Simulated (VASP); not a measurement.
# InSe (R3m) in VASP: a series of runs

The runs below take InSe through single point, relaxation of cell and atoms, with LDA.

All numbers are computed with VASP 6.6.1; they aren't measurements. Logs are shortened: lines on timing, memory, paths and dates and some standing lists are left out, and cuts for length are marked.

## 1. The cell of the first run

It takes space group R3m (No. 160, trigonal). The conventional cell has a = 4.047 Å, b = 4.047 Å, c = 25.826 Å, α = 90.00°, β = 90.00°, γ = 120.00°. Within 3.5 Å of In (site symmetry 3m) lie 3 Se at 2.65 Å and 1 In at 2.80 Å. Within 3.5 Å of In (site symmetry 3m) lie 3 Se at 2.65 Å and 1 In at 2.80 Å. Within 3.5 Å of Se (site symmetry 3m) lie 3 In at 2.65 Å. Se (site symmetry 3m) has 3 In at 2.65 Å within 3.5 Å.

## 2. Single point, LDA

INCAR

```
ALGO     = Normal         # electronic algorithm
EDIFF    = 1E-6           # SCF threshold, eV
ENCUT    = 500            # plane-wave cutoff, eV
GGA      = CA             # functional
GGA_COMPAT= False        
ISIF     = 2              # what is computed and relaxed
ISMEAR   = 0              # smearing method
LASPH    = True           # aspherical terms in the spheres
LCHARG   = False          # write CHGCAR
LREAL    = False          # projectors in reciprocal space
LWAVE    = False          # write WAVECAR
NBANDS   = 27             # bands
NELM     = 120            # most SCF steps
PREC     = Accurate       # precision mode
SIGMA    = 0.1            # smearing width, eV
```

KPOINTS

```
k-points
0
Gamma
  6 6 6
```

POSCAR

```
InSe
1.0
    2.0233426200      1.1681774100      8.6085246200
   -2.0233426200      1.1681774100      8.6085246200
    0.0000000000     -2.3363548200      8.6085246200
In Se
2 2
Direct
    0.1103465100      0.1103465100      0.1103465100
    0.0018301300      0.0018301300      0.0018301300
    0.6197098100      0.6197098100      0.6197098100
    0.8258115400      0.8258115400      0.8258115400
```

Potentials or basis: VASP PAW LDA potentials, release 64 (In_d, Se).

Run with:

```
cat potpaw_LDA.64/In_d/POTCAR potpaw_LDA.64/Se/POTCAR > POTCAR
mpirun -np 1 vasp_std > vasp.out
```

OUTCAR:

```text
EDIFF = 1E-6
   ENCUT = 500
   GGA = CA
   ISIF = 2
   ISMEAR = 0
   LASPH = True
   LREAL = False
   NELM = 120
   PREC = Accurate

 ion  position               nearest neighbor table
   1  0.110  0.110  0.110-   4 2.65   4 2.65   4 2.65   2 2.80
   2  0.002  0.002  0.002-   3 2.65   3 2.65   3 2.65   1 2.80
   3  0.620  0.620  0.620-   2 2.65   2 2.65   2 2.65
   4  0.826  0.826  0.826-   1 2.65   1 2.65   1 2.65

  LATTYP: Found a trigonal (rhomboedric) cell.
 ALAT       =     8.9199355352
 COS(alpha) =     0.8970928796

  Lattice vectors:

 A1 = (   2.0233426200,   1.1681774100,   8.6085246200)
 A2 = (  -2.0233426200,   1.1681774100,   8.6085246200)
 A3 = (   0.0000000000,  -2.3363548200,   8.6085246200)

Analysis of symmetry for initial positions (statically):
=====================================================================
 Subroutine PRICEL returns:
 Original cell was already a primitive cell.

 Routine SETGRP: Setting up the symmetry group for a
 trigonal (rhombohedral) supercell.

 Subroutine GETGRP returns: Found  6 space group operations
 (whereof  6 operations were pure point group operations)
 out of a pool of 12 trial point group operations.

The static configuration has the point symmetry C_3v.

Analysis of symmetry for dynamics (positions and initial velocities):
=====================================================================
 Subroutine PRICEL returns:
 Original cell was already a primitive cell.

 Routine SETGRP: Setting up the symmetry group for a
 trigonal (rhombohedral) supercell.

 Subroutine GETGRP returns: Found  6 space group operations
 (whereof  6 operations were pure point group operations)
 out of a pool of 12 trial point group operations.

The dynamic configuration has the point symmetry C_3v.

 Subroutine INISYM returns: Found  6 space group operations
 (whereof  6 operations are pure point group operations),
 and found     1 'primitive' translations

----------------------------------------------------------------------------------------

                                     Primitive cell

  volume of cell :     122.0838

  direct lattice vectors                    reciprocal lattice vectors
     2.023342620  1.168177410  8.608524620     0.247115834  0.142672393  0.038721308
    -2.023342620  1.168177410  8.608524620    -0.247115834  0.142672393  0.038721308
     0.000000000 -2.336354820  8.608524620     0.000000000 -0.285344786  0.038721308

  length of vectors
     8.919935535  8.919935535  8.919935537     0.287960044  0.287960044  0.287960044

  position of ions in fractional coordinates (direct lattice)
     0.110346510  0.110346510  0.110346510
     0.001830130  0.001830130  0.001830130
     0.619709810  0.619709810  0.619709810
     0.825811540  0.825811540  0.825811540

  ion indices of the primitive-cell ions
   primitive index   ion index
                 1           1
                 2           2
                 3           3
                 4           4

----------------------------------------------------------------------------------------

 KPOINTS: k-points

Automatic generation of k-mesh.
 Grid dimensions read from file:
 generate k-points for:    6    6    6

 Generating k-lattice:

  Cartesian coordinates                     Fractional coordinates (reciprocal lattice)
     0.041185972  0.023778732  0.006453551     0.166666667  0.000000000  0.000000000
    -0.041185972  0.023778732  0.006453551     0.000000000  0.166666667  0.000000000
     0.000000000 -0.047557464  0.006453551     0.000000000  0.000000000  0.166666667

  Length of vectors
     0.047993341  0.047993341  0.047993341

  Shift w.r.t. Gamma in fractional coordinates (k-lattice)
     0.000000000  0.000000000  0.000000000

 Subroutine IBZKPT returns following result:
 ===========================================

 Found     32 irreducible k-points:

 Following reciprocal coordinates:
            Coordinates               Weight
  0.000000  0.000000  0.000000      1.000000
  0.166667  0.000000  0.000000      6.000000
  0.333333  0.000000  0.000000      6.000000
  0.500000 -0.000000  0.000000      3.000000
  0.166667  0.166667  0.000000      6.000000
  0.333333  0.166667  0.000000     12.000000
[... 16 lines left out ...]
  0.500000  0.500000  0.166667      6.000000
 -0.333333  0.500000  0.166667     12.000000
 [... further k-points ...]
   k-points           NKPTS =     32   k-points in BZ     NKDIM =     32   number of bands    NBANDS=     27
   number of dos      NEDOS =    301   number of ions     NIONS =      4
   total plane-waves  NPLWV = 343000
   dimension x,y,z NGX =    70 NGY =   70 NGZ =   70
   dimension x,y,z NGXF=   140 NGYF=  140 NGZF=  140
   ions per type =               2   2
   NGX,Y,Z   is equivalent  to a cutoff of  13.05, 13.05, 13.05 a.u.
   NGXF,Y,Z  is equivalent  to a cutoff of  26.09, 26.09, 26.09 a.u.
 SYSTEM =  unknown system
   PREC   = accura    normal or accurate (medium, high low for compatibility)
   ISTART =      0    job   : 0-new  1-cont  2-samecut
   ICHARG =      2    charge: 1-file 2-atom 10-const
   ISPIN  =      1    spin polarized calculation?
   LNONCOLLINEAR =      F non collinear calculations
   LSORBIT =      F    spin-orbit coupling
   LASPH  =      T    aspherical Exc in radial PAW
   ENCUT  =  500.0 eV  36.75 Ry    6.06 a.u.  16.26 16.26 16.26*2*pi/ulx,y,z
   NELM   =    120;   NELMIN=  2; NELMDL= -5     # of ELM steps
   EDIFF  = 0.1E-05   stopping-criterion for ELM
   LREAL  =      F    real-space projection
   EDIFFG = 0.1E-04   stopping-criterion for IOM
   NSW    =      0    number of steps for IOM
   IBRION =     -1    ionic relax: 0-MD 1-quasi-New 2-CG
   NFREE  =      0    steps in history (QN), initial steepest desc. (CG)
   ISIF   =      2    stress and relaxation
   ISYM   =      2    0-nonsym 1-usesym 2-fastsym
   POTIM  = 0.5000    time-step for ionic-motion
   TEBEG  =    0.0;   TEEND  =   0.0 temperature during run
   PSTRESS=    0.0 pullay stress
   NELECT =      38.0000    total number of electrons
   NUPDOWN=      -1.0000    fix difference up-down
   EMIN   =  10.00;   EMAX   =-10.00  energy-range for DOS
   EFERMI =   0.00;   METHOD = LEGACY
   ISMEAR =     0;   SIGMA  =   0.10  broadening in eV -4-tet -1-fermi 0-gaus
   EFERMI_NEDOS =   21; number of points for ismear=-14 and -15
   IALGO  =     38    algorithm
   IMIX   =      4    mixing-type and parameters
     AMIX     =   0.40;   BMIX     =  1.00
     AMIX_MAG =   1.60;   BMIX_MAG =  1.00
  volume/ion in A,a.u.               =      30.52       205.97
  Fermi-wavevector in a.u.,A,eV,Ry     =   1.109473  2.096599 16.747815  1.230930
  Thomas-Fermi vector in A             =   2.246013
   LORBIT       =      0    0 simple, 1 ext, 2 COOP (PROOUT), +10 PAW based schemes
   GGA     = CA    functional components
   LHFCALC =     F    Hartree Fock is set to
   AEXX    =    0.0000 exact exchange contribution
   IVDW    =     0    specifies the selected vdW correction
   LEPSILON=     F    determine dielectric tensor
   LRPA    =     F    only Hartree local field effects (RPA)
 non-spin polarized calculation
 Gauss-broadening in eV      SIGMA  =   0.10
  energy-cutoff  :      500.00
  volume of cell :      122.08
 maximum number of plane-waves:      3139
 NGX is ok and might be reduce to    70

 number of electron      38.0000000 magnetization

 Free energy of the ion-electron system (eV)
  ---------------------------------------------------
  ext. energy  EPLUGINS =         0.00000000
  ---------------------------------------------------
  free energy    TOTEN  =       -16.59897234 eV

  energy without entropy =      -16.59881805  energy(sigma->0) =      -16.59889520

 E-fermi :   3.5996     XC(G=0):  -9.0463

 val. band max:        3.4891170102   @ k =   0.5000   0.5000   0.5000
 cond. band min:       3.7100031755   @ k =   0.5000   0.5000   0.5000
 fundamental gap:      0.2208861652
 Fermi energy:         3.5995624028

 k-point     1 :       0.0000    0.0000    0.0000
  band No.  band energies     occupation
      1     -11.1988      2.00000
      2     -11.0115      2.00000
      3     -11.0115      2.00000
      4     -10.9291      2.00000
      5     -10.9291      2.00000
      6     -10.9168      2.00000
[... 19 lines left out ...]
     26       8.8576      0.00000
     27      10.5364      0.00000

 k-point     2 :       0.1667    0.0000    0.0000
  band No.  band energies     occupation
      1     -11.2052      2.00000
      2     -11.0924      2.00000
      3     -11.0298      2.00000
      4     -11.0080      2.00000
      5     -10.9237      2.00000
      6     -10.9112      2.00000
[... 19 lines left out ...]
     26       9.4055      0.00000
     27      10.0553      0.00000

 k-point     3 :       0.3333    0.0000    0.0000
  band No.  band energies     occupation
      1     -11.2803      2.00000
      2     -11.1688      2.00000
      3     -11.1364      2.00000
      4     -11.0068      2.00000
      5     -10.9373      2.00000
      6     -10.8759      2.00000
[... 19 lines left out ...]
     26       9.9270      0.00000
     27      10.6477      0.00000

 k-point     4 :       0.5000   -0.0000    0.0000
  band No.  band energies     occupation
      1     -11.3277      2.00000
      2     -11.2234      2.00000
      3     -11.1346      2.00000
      4     -11.0080      2.00000
      5     -10.9438      2.00000
      6     -10.8586      2.00000
[... 19 lines left out ...]
     26       9.8838      0.00000
     27      10.4941      0.00000

 k-point     5 :       0.1667    0.1667    0.0000
  band No.  band energies     occupation
      1     -11.2050      2.00000
      2     -11.0918      2.00000
      3     -11.0305      2.00000
      4     -11.0081      2.00000
      5     -10.9237      2.00000
      6     -10.9112      2.00000
[... 19 lines left out ...]
     26       9.3771      0.00000
     27      10.1201      0.00000

 k-point     6 :       0.3333    0.1667    0.0000
  band No.  band energies     occupation
      1     -11.2509      2.00000
      2     -11.1383      2.00000
      3     -11.1332      2.00000
      4     -11.0109      2.00000
      5     -10.9284      2.00000
      6     -10.8895      2.00000
[... 444 lines left out ...]
      1     -11.3130      2.00000
      2     -11.2200      2.00000
      3     -11.1347      2.00000
      4     -11.0184      2.00000
      5     -10.9313      2.00000
      6     -10.8697      2.00000
[... 19 lines left out ...]
     26      10.1770      0.00000
     27      10.9248      0.00000

 k-point    22 :      -0.1667    0.3333    0.1667
  band No.  band energies     occupation
      1     -11.3151      2.00000
      2     -11.2174      2.00000
      3     -11.1351      2.00000
      4     -11.0184      2.00000
      5     -10.9312      2.00000
      6     -10.8697      2.00000
[... 19 lines left out ...]
     26      10.4061      0.00000
     27      10.9614      0.00000

 k-point    23 :       0.5000    0.5000    0.1667
  band No.  band energies     occupation
      1     -11.2746      2.00000
      2     -11.1762      2.00000
      3     -11.1348      2.00000
      4     -11.0071      2.00000
      5     -10.9372      2.00000
      6     -10.8758      2.00000
[... 19 lines left out ...]
     26      10.3043      0.00000
     27      10.6598      0.00000

 k-point    24 :      -0.3333    0.5000    0.1667
  band No.  band energies     occupation
      1     -11.3117      2.00000
      2     -11.2214      2.00000
      3     -11.1346      2.00000
      4     -11.0185      2.00000
      5     -10.9312      2.00000
      6     -10.8697      2.00000
[... 19 lines left out ...]
     26      10.4993      0.00000
     27      10.8449      0.00000

 [... further k-points ...]

------------------------ aborting loop because EDIFF is reached ----------------------------------------

  FORCE on cell =-STRESS in cart. coord.  units (eV):
  Direction    XX          YY          ZZ          XY          YZ          ZX
  --------------------------------------------------------------------------------------
  -------------------------------------------------------------------------------------
  Total       -1.6923609     -1.6923609     -1.7573958      0.0000000      0.0000000      0.0000000
  in kB      -22.2098359    -22.2098361    -23.0633267      0.0000000      0.0000000      0.0000000
  external PRESSURE =     -22.4943329 kB  Pullay stress =       0.0000000 kB

 VOLUME and BASIS-vectors are now :
 -----------------------------------------------------------------------------
  energy-cutoff  :      500.00
  volume of cell :      122.08
      direct lattice vectors                 reciprocal lattice vectors
     2.023342620  1.168177410  8.608524620     0.247115834  0.142672393  0.038721308
    -2.023342620  1.168177410  8.608524620    -0.247115834  0.142672393  0.038721308
     0.000000000 -2.336354820  8.608524620     0.000000000 -0.285344786  0.038721308

 POSITION                                       TOTAL-FORCE (eV/Angst)
 -----------------------------------------------------------------------------------
      0.00000      0.00000      2.84976         0.000000      0.000000     -0.039406
      0.00000      0.00000      0.04726         0.000000      0.000000      0.039919
      0.00000      0.00000     16.00436         0.000000     -0.000000      0.134181
      0.00000      0.00000     21.32706         0.000000      0.000000     -0.134695
 -----------------------------------------------------------------------------------
    total drift:                                0.000000     -0.000000      0.000336

  FREE ENERGIE OF THE ION-ELECTRON SYSTEM (eV)
  ---------------------------------------------------
  free  energy   TOTEN  =       -16.5989723428 eV

  energy  without entropy=      -16.5988180547  energy(sigma->0) =      -16.59889520
```

Run time: 6.7 min. Hardware: 1 thread of Intel Xeon (Emerald Rapids), shared host; peak memory 0.52 GiB.

Results:

| Property | Result |
| --- | --- |
| Free energy | -16.5990 eV |
| Pressure | -2.2 GPa |
| Largest force | 0.135 eV/Å |
| Band gap on the k mesh | 0.22 eV |

Forces in eV/Å, atoms in the order of the input:
```
In   0.000  0.000 -0.039
In   0.000  0.000  0.040
Se   0.000  0.000  0.134
Se   0.000  0.000 -0.135
```

Stress tensor (GPa, compression positive):
```
-2.22  0.00  0.00
 0.00 -2.22  0.00
 0.00  0.00 -2.31
```

Caveat: spin-orbit coupling is left out, which moves the levels of the heavy elements. A k mesh can miss the band edges.

## 3. Single point, LDA

This run uses another cell than the first one, of 27.79 Å³/atom.

INCAR

```
  ALGO = Normal
  EDIFF = 1E-6
  ENCUT = 520
  ISIF = 2
  ISMEAR = 0
  LASPH = True
  LCHARG = False
  LREAL = False
  LWAVE = False
  NBANDS = 27
  NELM = 100
  PREC = Accurate
  SIGMA = 0.01
```

KPOINTS

```
k-points
0
Gamma
  12 12 12
```

POSCAR

```
InSe
1.0
    1.9866388012      1.1469864467      8.1318303717
   -1.9866388012      1.1469864467      8.1318303717
    0.0000000000     -2.2939728933      8.1318303717
In Se
2 2
Direct
    0.1123122770      0.1123122770      0.1123122770
   -0.0000935881     -0.0000935881     -0.0000935881
    0.6145945977      0.6145945977      0.6145945977
    0.8308847033      0.8308847033      0.8308847033
```

Potentials or basis: VASP PAW LDA potentials, release 64 (In_d, Se).

Run with:

```
cat potpaw_LDA.64/In_d/POTCAR potpaw_LDA.64/Se/POTCAR > POTCAR
mpirun -np 1 vasp_std > vasp.out
```

It took 35 min on 1 thread of Intel Xeon (Emerald Rapids), shared host; peak memory 0.77 GiB.

Results (log left out):

- Free energy: -16.6713 eV
- Pressure: 0.2 GPa
- Largest force: 0.028 eV/Å
- Band gap on the k mesh: 0.21 eV

Forces in eV/Å, atoms in the order of the input:
```
In   0.000  0.000 -0.013
In   0.000  0.000  0.013
Se   0.000  0.000 -0.028
Se   0.000  0.000  0.028
```

Levels at points of the mesh, in eV from the valence-band top:
| k point | band 17 | band 18 | band 19 | band 20 | band 21 | band 22 |
| --- | --- | --- | --- | --- | --- | --- |
| (0.00, 0.00, 0.00) | -1.47 | -1.30 | -1.30 | 1.70 | 1.92 | 4.18 |
| (0.50, 0.00, 0.00) | -2.57 | -2.36 | -1.81 | 0.91 | 1.90 | 3.56 |
| (0.50, 0.50, 0.00) | -2.75 | -2.14 | -1.66 | 0.92 | 1.88 | 3.13 |
| (0.50, 0.50, 0.50) | -1.21 | -1.21 | 0.00 | 0.21 | 1.97 | 4.06 |

Caveat: spin-orbit coupling is left out, which moves the levels of the heavy elements. A k mesh can miss the band edges.

## 4. Relaxation of cell and atoms, LDA

This run uses another cell than the first one, of 27.79 Å³/atom.

INCAR

```
PREC = Accurate ; ENCUT = 600
EDIFF = 1E-6 ; ISMEAR = 0
SIGMA = 0.01 ; LREAL = F
LASPH = T ; NELM = 100
ALGO = Normal ; ISIF = 3
LWAVE = F ; LCHARG = F
GGA = CA ; IBRION = 2
NSW = 100 ; EDIFFG = -0.005
KPAR = 4
```

KPOINTS

```
Automatic mesh
0
Gamma
  12 12 12
```

POSCAR is that of step 3.

Run with:

```
cat potpaw_LDA.64/In_d/POTCAR potpaw_LDA.64/Se/POTCAR > POTCAR
mpirun -np 4 vasp_std > vasp.out
```

It took 26 min on 4 MPI ranks of Oxide Virtual Turin-like, shared host; peak memory 0.9 GiB.

It converged, with:

* Free energy: -16.6715 eV
* Relaxed volume: 27.86 Å³/atom
* Relaxed cell: a = 8.456 Å, b = 8.456 Å, c = 8.456 Å, α = 27.20°, β = 27.20°, γ = 27.20°
* Space group after relaxing (to 0.1 Å): R3m (No. 160)
* Energy gained by relaxing: 0.0 meV/atom
* Ionic steps: 3
* Pressure after relaxing: 0.0 GPa
* Largest force after relaxing: 0.004 eV/Å
* Band gap on the k mesh: 0.21 eV

Forces on the atoms (eV/Å):
```
In   0.000  0.000  0.003
In   0.000  0.000 -0.004
Se   0.000  0.000 -0.003
Se   0.000  0.000  0.003
```

Step by step:
```csv
step,energy change (eV),largest force (eV/Å),pressure (GPa),volume (Å³)
1,0.0000,0.0280,0.17,111.18
2,-0.0001,0.0201,-0.12,111.66
3,-0.0002,0.0036,0.00,111.44
```

Final structure:
```xyz
4
Lattice="1.9881 1.1478 8.1388 -1.9881 1.1478 8.1388 0.0000 -2.2957 8.1388" Properties=species:S:1:pos:R:3 pbc="T T T"
In    0.0000    0.0000    2.7419
In    0.0000    0.0000   24.4144
Se    0.0000    0.0000   15.0054
Se    0.0000    0.0000   20.2879
```

Levels at points of the mesh, in eV from the valence-band top:
```
           k point  band 15  band 16  band 17  band 18  band 19  band 20  band 21  band 22  band 23
(0.00, 0.00, 0.00)    -1.80    -1.47    -1.47    -1.30    -1.30     1.70     1.92     4.18     4.18
(0.50, 0.00, 0.00)    -3.76    -2.65    -2.56    -2.35    -1.80     0.92     1.90     3.56     3.89
(0.50, 0.50, 0.00)    -3.47    -2.89    -2.74    -2.12    -1.65     0.92     1.88     3.13     3.35
(0.50, 0.50, 0.50)    -1.54    -1.54    -1.21    -1.21     0.00     0.21     1.98     4.06     4.06
```

Caveat: spin-orbit coupling is left out, which moves the levels of the heavy elements.

## 5. The runs side by side

```tsv
task	cell	k mesh	cutoff (eV)	smearing	gap on the mesh (eV)	pressure (GPa)	largest force (eV/Å)
single point	a = 8.920 Å, angles 26.2°, 4 atoms, atomic positions A	6 × 6 × 6	500	gaussian 0.1 eV	0.22	-2.2	0.13
single point	a = 8.449 Å, angles 27.2°, 4 atoms, atomic positions B	12 × 12 × 12	520	gaussian 0.01 eV	0.21	0.2	0.03
relaxation of cell and atoms	relaxed from a = 8.449 Å, angles 27.2°, 4 atoms, atomic positions B	12 × 12 × 12	600	gaussian 0.01 eV	0.21	0.0	-
```

Alike in all rows: level LDA; potentials or basis VASP PAW LDA potentials, release 64 (In_d, Se); no spin polarisation.

Caveats: spin-orbit coupling is left out, which moves the levels of the heavy elements.

Total energies depend on the potentials used, so only differences within one code and one set of settings carry meaning.
